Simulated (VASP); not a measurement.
SnS2 (v_r1.a), 9 atoms in the cell. The cell holds a slab with vacuum, 9 atoms: a = 6.390 Å, b = 6.390 Å, c = 21.160 Å, α = 90.00°, β = 90.00°, γ = 120.00°. 

| Item | Value |
| --- | --- |
| Program | VASP 6.6.1 |
| Task | single point |
| Functional | PBEsol |
| Dispersion | D4 |
| Potentials or basis | VASP PAW PBE potentials, release 64 (S, Sn_d) |
| Cutoff | 400 eV |
| k mesh | 6 × 6 × 1 |
| Occupations | gaussian, width 0.04 eV |
| Spin | no spin polarisation |
| Dipole correction | yes |
| Further INCAR settings | ALGO = Normal; EDIFF = 1e-06; NBANDS = 49; NELMDL = -8 |

Potentials or basis: VASP PAW PBE potentials, release 64 (S, Sn_d).

Launch:

```bash
$ cat potpaw_PBE.64/S/POTCAR potpaw_PBE.64/Sn_d/POTCAR > POTCAR
$ mpirun -np 1 vasp_std > vasp.out
```

Hardware: 1 thread of Intel(R) Xeon(R) Platinum 8375C CPU @ 2.90GHz (Ice Lake), on a shared host.

Q: How long does it take, and how much memory?

A: It took 16 min on 1 thread of Intel(R) Xeon(R) Platinum 8375C CPU @ 2.90GHz (Ice Lake) (shared host), peak memory 0.75 GiB. Counts: scf iterations 24, k points 20.
